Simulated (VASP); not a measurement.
Wanted: the native input for a VASP 6.6.1 run.

```yaml
Task: single point
Functional: PBE
Potentials_or_basis: VASP PAW PBE potentials, release 64 (Hf_pv, Si, O)
Cutoff: 520 eV
k_mesh: 1 × 1 × 1
Occupations: fermi-dirac, width 0.01 eV
Spin: no spin polarisation
Dipole_correction: no
Further_INCAR_settings: ALGO = Normal; EDIFF = 1e-06; NBANDS = 99
```

The structure of Hf7SiO15 (a cell with a defect) lies in POSCAR:

```
Hf7SiO15
1.0
   -0.8929106200      5.2124939800      5.2775973300
    4.2687115500      0.0000000000      5.2725637200
    5.1616221700      5.2124939800     -0.0050336100
Hf Si O
7 1 15
Direct
    0.4523530509      0.2688585159      0.0204446175
    0.9180453756      0.7787599097      0.5119723911
    0.0175283892      0.7845306449      0.9429803460
    0.5046614773      0.2932138218      0.4395700209
    0.0809233949      0.2153471267      0.4896169282
    0.5563566475      0.7554005051      0.9741824823
    0.9909644428      0.2306261975      0.0553517776
    0.4709504690      0.6580199449      0.5785164505
    0.1820415386      0.8359889070      0.5993153350
    0.6432300994      0.3572028157      0.1066951791
    0.1117144479      0.4237599860      0.1329860745
    0.7241453726      0.6070860291      0.5639008152
    0.3775175034      0.6660836567      0.8717184717
    0.8733596845      0.1546042064      0.3991705142
    0.3974500925      0.1178128541      0.3513039617
    0.8940897342      0.6008921179      0.8639076918
    0.3024968467      0.0357818837      0.0462515657
    0.0336624661      0.1380055217      0.8013827190
    0.5209538123      0.6349377065      0.3331534571
    0.1740841358      0.4735669325      0.4789401196
    0.7008339989      0.9799451121      0.9539251305
    0.4520060722      0.3847537615      0.7004443715
    0.9514984977      0.8854441712      0.1960310770
```

The input as run:

INCAR

```
SYSTEM = Hf7SiO15
  PREC = Accurate
  ENCUT = 520
  EDIFF = 1E-6
  ISMEAR = -1
  SIGMA = 0.01
  LREAL = .False.
  LASPH = .True.
  NELM = 120
  ALGO = Normal
  ISIF = 2
  LWAVE = .False.
  LCHARG = .False.
  GGA = PE
  NBANDS = 99
  GGA_COMPAT = .False.
```

KPOINTS

```
regular mesh
0
Gamma
  1 1 1
  0 0 0
```

Potentials or basis: VASP PAW PBE potentials, release 64 (Hf_pv, Si, O).

Run with:

```bash
$ cat potpaw_PBE.64/Hf_pv/POTCAR potpaw_PBE.64/Si/POTCAR potpaw_PBE.64/O/POTCAR > POTCAR
$ mpirun -np 1 vasp_gam > vasp.out
```

It gave:

```json
{"Pressure": "-6.3 GPa", "Largest force": "0.228 eV/Å"}
```

Caveat: the k points lie up to 1.11 Å⁻¹ apart, too coarse for converged energies, forces and pressures.

Wall time 54 s on 1 thread of Intel Xeon 8481C (shared host), peak memory 0.38 GiB.
